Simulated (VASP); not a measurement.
# MoH5 (P6/mmm) in VASP: single point with PBE

Aim: the single point of MoH5 with PBE.

Program: VASP 6.6.1. These are calculated values, not measurements. Logs are shortened: lines on timing, memory, paths and dates and some standing lists are left out, and cuts for length are marked.

**1. The cell of the first run**

Symmetry: P6/mmm, No. 191, hexagonal system. The conventional cell has a = 3.325 Å, b = 3.325 Å, c = 2.990 Å, α = 90.00°, β = 90.00°, γ = 120.00°. H (site symmetry -6m2) has 9 H at 1.78 to 1.92 Å and 3 Mo at 1.92 Å within 2.4 Å. Within 2.3 Å of H (site symmetry mmm) lie 8 H at 1.66 to 1.78 Å and 4 Mo at 2.24 Å. Within 2.5 Å of Mo (site symmetry 6/mmm) lie 18 H at 1.92 to 2.24 Å.

The cell was generated, and may not be a known phase.

**2. Single point, PBE, collinear spin**

Contents of INCAR:

```
SYSTEM = MoH5
PREC = Accurate
ENCUT = 500
EDIFF = 1E-6
ISMEAR = 0
SIGMA = 0.1
LREAL = .False.
LASPH = .True.
NELM = 200
ALGO = Normal
ISIF = 2
LWAVE = .False.
LCHARG = .False.
ISPIN = 2
MAGMOM = 0 0 0 0 0 1
LORBIT = 11
LMAXMIX = 4
GGA = PE
NBANDS = 22
GGA_COMPAT = .False.
```

Contents of KPOINTS:

```
Automatic mesh
0
Gamma
  6 6 6
  0 0 0
```

Contents of POSCAR:

```
MoH5
1.0
    3.3245220514      0.0000000000      0.0000000000
   -1.6622610257      2.8791205519      0.0000000000
    0.0000000000      0.0000000000      2.9902617272
H Mo
5 1
Direct
    0.3333333333      0.6666666667      0.0000000000
    0.6666666667      0.3333333333      0.0000000000
    0.5000000000      0.0000000000      0.5000000000
    0.5000000000      0.5000000000      0.5000000000
    0.0000000000      0.5000000000      0.5000000000
    0.0000000000      0.0000000000      0.0000000000
```

Potentials or basis: VASP PAW PBE potentials, release 64 (H, Mo_sv).

Run with:

```bash
> cat potpaw_PBE.64/H/POTCAR potpaw_PBE.64/Mo_sv/POTCAR > POTCAR
> mpirun -np 1 vasp_std > vasp.out
```

OUTCAR:

```text
SYSTEM = MoH5
   PREC = Accurate
   ENCUT = 500
   EDIFF = 1E-6
   ISMEAR = 0
   LREAL = .False.
   LASPH = .True.
   NELM = 200
   ISIF = 2
   ISPIN = 2
   LORBIT = 11
   GGA = PE

 ion  position               nearest neighbor table
   1  0.333  0.667  0.000-   6 1.92   6 1.92   6 1.92
   2  0.667  0.333  0.000-   6 1.92   6 1.92   6 1.92
   3  0.500  0.000  0.500-
   4  0.500  0.500  0.500-
   5  0.000  0.500  0.500-
   6  0.000  0.000  0.000-   1 1.92   2 1.92   1 1.92   2 1.92   2 1.92   1 1.92

  LATTYP: Found a hexagonal cell.
 ALAT       =     3.3245220514
 C/A-ratio  =     0.8994561266

  Lattice vectors:

 A1 = (   3.3245220514,   0.0000000000,   0.0000000000)
 A2 = (  -1.6622610257,   2.8791205519,   0.0000000000)
 A3 = (   0.0000000000,   0.0000000000,   2.9902617272)

Analysis of symmetry for initial positions (statically):
=====================================================================
 Subroutine PRICEL returns:
 Original cell was already a primitive cell.

 Routine SETGRP: Setting up the symmetry group for a
 hexagonal supercell.

 Subroutine GETGRP returns: Found 24 space group operations
 (whereof 24 operations were pure point group operations)
 out of a pool of 24 trial point group operations.

The static configuration has the point symmetry D_6h.

Analysis of symmetry for dynamics (positions and initial velocities):
=====================================================================
 Subroutine PRICEL returns:
 Original cell was already a primitive cell.

 Routine SETGRP: Setting up the symmetry group for a
 hexagonal supercell.

 Subroutine GETGRP returns: Found 24 space group operations
 (whereof 24 operations were pure point group operations)
 out of a pool of 24 trial point group operations.

The dynamic configuration has the point symmetry D_6h.

Analysis of structural, dynamic, and magnetic symmetry:
=====================================================================
 Subroutine PRICEL returns:
 Original cell was already a primitive cell.

 Routine SETGRP: Setting up the symmetry group for a
 hexagonal supercell.

 Subroutine GETGRP returns: Found 24 space group operations
 (whereof 24 operations were pure point group operations)
 out of a pool of 24 trial point group operations.

The overall configuration has the point symmetry D_6h.

 Subroutine INISYM returns: Found 24 space group operations
 (whereof 24 operations are pure point group operations),
 and found     1 'primitive' translations

----------------------------------------------------------------------------------------

                                     Primitive cell

  volume of cell :      28.6219

  direct lattice vectors                    reciprocal lattice vectors
     3.324522051  0.000000000  0.000000000     0.300795117  0.173664142  0.000000000
    -1.662261026  2.879120552  0.000000000     0.000000000  0.347328284  0.000000000
     0.000000000  0.000000000  2.990261727     0.000000000  0.000000000  0.334418887

  length of vectors
     3.324522051  3.324522051  2.990261727     0.347328284  0.347328284  0.334418887

  position of ions in fractional coordinates (direct lattice)
     0.333333333  0.666666667  0.000000000
     0.666666667  0.333333333  0.000000000
     0.500000000  0.000000000  0.500000000
     0.500000000  0.500000000  0.500000000
     0.000000000  0.500000000  0.500000000
     0.000000000  0.000000000  0.000000000

  ion indices of the primitive-cell ions
   primitive index   ion index
                 1           1
                 2           2
                 3           3
                 4           4
                 5           5
                 6           6

----------------------------------------------------------------------------------------

 KPOINTS: Automatic mesh

Automatic generation of k-mesh.
 Grid dimensions read from file:
 generate k-points for:    6    6    6

 Generating k-lattice:

[... 23 lines left out ...]
  0.333333  0.166667  0.000000     12.000000
[... 16 lines left out ...]
  0.166667 -0.000000  0.500000      6.000000
  0.333333 -0.000000  0.500000      6.000000
 [... further k-points ...]
   k-points           NKPTS =     28   k-points in BZ     NKDIM =     28   number of bands    NBANDS=     22
   number of dos      NEDOS =    301   number of ions     NIONS =      6
   total plane-waves  NPLWV =  13824
   dimension x,y,z NGX =    24 NGY =   24 NGZ =   24
   dimension x,y,z NGXF=    48 NGYF=   48 NGZF=   48
   ions per type =               5   1
   NGX,Y,Z   is equivalent  to a cutoff of  12.00, 12.00, 13.34 a.u.
   NGXF,Y,Z  is equivalent  to a cutoff of  24.00, 24.00, 26.69 a.u.
 SYSTEM =  MoH5
   PREC   = accura    normal or accurate (medium, high low for compatibility)
   ISTART =      0    job   : 0-new  1-cont  2-samecut
   ICHARG =      2    charge: 1-file 2-atom 10-const
   ISPIN  =      2    spin polarized calculation?
   LNONCOLLINEAR =      F non collinear calculations
   LSORBIT =      F    spin-orbit coupling
   LASPH  =      T    aspherical Exc in radial PAW
   ENCUT  =  500.0 eV  36.75 Ry    6.06 a.u.   6.06  6.06  5.45*2*pi/ulx,y,z
   NELM   =    200;   NELMIN=  2; NELMDL= -5     # of ELM steps
   EDIFF  = 0.1E-05   stopping-criterion for ELM
   LREAL  =      F    real-space projection
   EDIFFG = 0.1E-04   stopping-criterion for IOM
   NSW    =      0    number of steps for IOM
   IBRION =     -1    ionic relax: 0-MD 1-quasi-New 2-CG
   NFREE  =      0    steps in history (QN), initial steepest desc. (CG)
   ISIF   =      2    stress and relaxation
   ISYM   =      2    0-nonsym 1-usesym 2-fastsym
   POTIM  = 0.5000    time-step for ionic-motion
   TEBEG  =    0.0;   TEEND  =   0.0 temperature during run
   PSTRESS=    0.0 pullay stress
   NELECT =      19.0000    total number of electrons
   NUPDOWN=      -1.0000    fix difference up-down
   EMIN   =  10.00;   EMAX   =-10.00  energy-range for DOS
   EFERMI =   0.00;   METHOD = LEGACY
   ISMEAR =     0;   SIGMA  =   0.10  broadening in eV -4-tet -1-fermi 0-gaus
   EFERMI_NEDOS =   21; number of points for ismear=-14 and -15
   IALGO  =     38    algorithm
   IMIX   =      4    mixing-type and parameters
     AMIX     =   0.40;   BMIX     =  1.00
     AMIX_MAG =   1.60;   BMIX_MAG =  1.00
  volume/ion in A,a.u.               =       4.77        32.19
  Fermi-wavevector in a.u.,A,eV,Ry     =   1.428104  2.698726 27.748838  2.039482
  Thomas-Fermi vector in A             =   2.548202
   LORBIT       =     11    0 simple, 1 ext, 2 COOP (PROOUT), +10 PAW based schemes
   GGA     = PE    functional components
   LHFCALC =     F    Hartree Fock is set to
   AEXX    =    0.0000 exact exchange contribution
   IVDW    =     0    specifies the selected vdW correction
   LEPSILON=     F    determine dielectric tensor
   LRPA    =     F    only Hartree local field effects (RPA)
 spin polarized calculation
 Gauss-broadening in eV      SIGMA  =   0.10
  energy-cutoff  :      500.00
  volume of cell :       28.62
 maximum number of plane-waves:       744
   NGX = 13   NGY = 13   NGZ = 11

 number of electron      19.0000000 magnetization       0.0686595

 number of electron      19.0000000 magnetization      -0.0000462

 Free energy of the ion-electron system (eV)
  ---------------------------------------------------
  ext. energy  EPLUGINS =         0.00000000
  ---------------------------------------------------
  free energy    TOTEN  =       -24.07999546 eV

  energy without entropy =      -24.07302367  energy(sigma->0) =      -24.07650956

 E-fermi :   9.0659     XC(G=0): -12.5116

 val. band max:        8.8295167604   @ k =   0.1667  -0.0000   0.1667
 cond. band min:       9.0682291165   @ k =   0.0000   0.0000   0.1667
 fundamental gap:      0.2387123560
 Fermi energy:         9.0659367813

 spin component 1

 k-point     1 :       0.0000    0.0000    0.0000
  band No.  band energies     occupation
      1     -52.6831      1.00000
      2     -26.7323      1.00000
      3     -26.7323      1.00000
      4     -26.4980      1.00000
      5      -5.0991      1.00000
      6       3.0787      1.00000
[... 565 lines left out ...]
     20      28.6542      0.00000
     21      31.0639      0.00000

 [... further k-points ...]

 spin component 2

 k-point     1 :       0.0000    0.0000    0.0000
  band No.  band energies     occupation
      1     -52.6832      1.00000
      2     -26.7324      1.00000
      3     -26.7324      1.00000
      4     -26.4982      1.00000
      5      -5.0991      1.00000
      6       3.0787      1.00000
[... 565 lines left out ...]
     20      28.6542      0.00000
     21      31.0639      0.00000

 [... further k-points ...]

 [bands above 21 left out]

------------------------ aborting loop because EDIFF is reached ----------------------------------------

  FORCE on cell =-STRESS in cart. coord.  units (eV):
  Direction    XX          YY          ZZ          XY          YZ          ZX
  --------------------------------------------------------------------------------------
  -------------------------------------------------------------------------------------
  Total       -0.0392569     -0.0392569     -0.0524025     -0.0000000     -0.0000000      0.0000000
  in kB       -2.1974943     -2.1974943     -2.9333510     -0.0000000     -0.0000000      0.0000000
  external PRESSURE =      -2.4427799 kB  Pullay stress =       0.0000000 kB

 VOLUME and BASIS-vectors are now :
 -----------------------------------------------------------------------------
  energy-cutoff  :      500.00
  volume of cell :       28.62
      direct lattice vectors                 reciprocal lattice vectors
     3.324522051  0.000000000  0.000000000     0.300795117  0.173664142  0.000000000
    -1.662261026  2.879120552  0.000000000     0.000000000  0.347328284  0.000000000
     0.000000000  0.000000000  2.990261727     0.000000000  0.000000000  0.334418887

 POSITION                                       TOTAL-FORCE (eV/Angst)
 -----------------------------------------------------------------------------------
     -0.00000      1.91941      0.00000        -0.000000     -0.000000     -0.000000
      1.66226      0.95971      0.00000        -0.000000      0.000000      0.000000
      1.66226      0.00000      1.49513         0.000000      0.000000      0.000000
      0.83113      1.43956      1.49513         0.000000      0.000000      0.000000
     -0.83113      1.43956      1.49513         0.000000      0.000000      0.000000
      0.00000      0.00000      0.00000         0.000000      0.000000      0.000000
 -----------------------------------------------------------------------------------
    total drift:                               -0.000000      0.000000      0.000000

  FREE ENERGIE OF THE ION-ELECTRON SYSTEM (eV)
  ---------------------------------------------------
  free  energy   TOTEN  =       -24.0799954567 eV

  energy  without entropy=      -24.0730236655  energy(sigma->0) =      -24.07650956

 total charge

# of ion       s       p       d       tot
------------------------------------------
    1        0.521   0.030   0.000   0.551
    2        0.521   0.030   0.000   0.551
    3        0.439   0.026   0.000   0.464
    4        0.439   0.026   0.000   0.464
    5        0.439   0.026   0.000   0.464
    6        2.241   6.169   4.046  12.457
--------------------------------------------------
tot          4.600   6.306   4.046  14.952

 magnetization (x)

# of ion       s       p       d       tot
------------------------------------------
    1       -0.000   0.000   0.000  -0.000
    2       -0.000   0.000   0.000  -0.000
    3        0.000   0.000   0.000   0.000
    4        0.000   0.000   0.000   0.000
    5        0.000   0.000   0.000   0.000
    6       -0.000  -0.000  -0.000  -0.000
--------------------------------------------------
tot          0.000   0.000  -0.000  -0.000
```

Wall time 52 s (1 thread of Intel Xeon 8259CL, shared host); peak memory 0.16 GiB.

What came out:

```yaml
Free_energy: -24.0800 eV
Pressure: -0.2 GPa
Net_moment: 0.00 μB per cell
Valence_electrons_inside_the_program's_atomic_spheres: H 0.55, 0.46 (each value once); Mo 12.46
```

Caveat: the k points lie up to 0.36 Å⁻¹ apart.
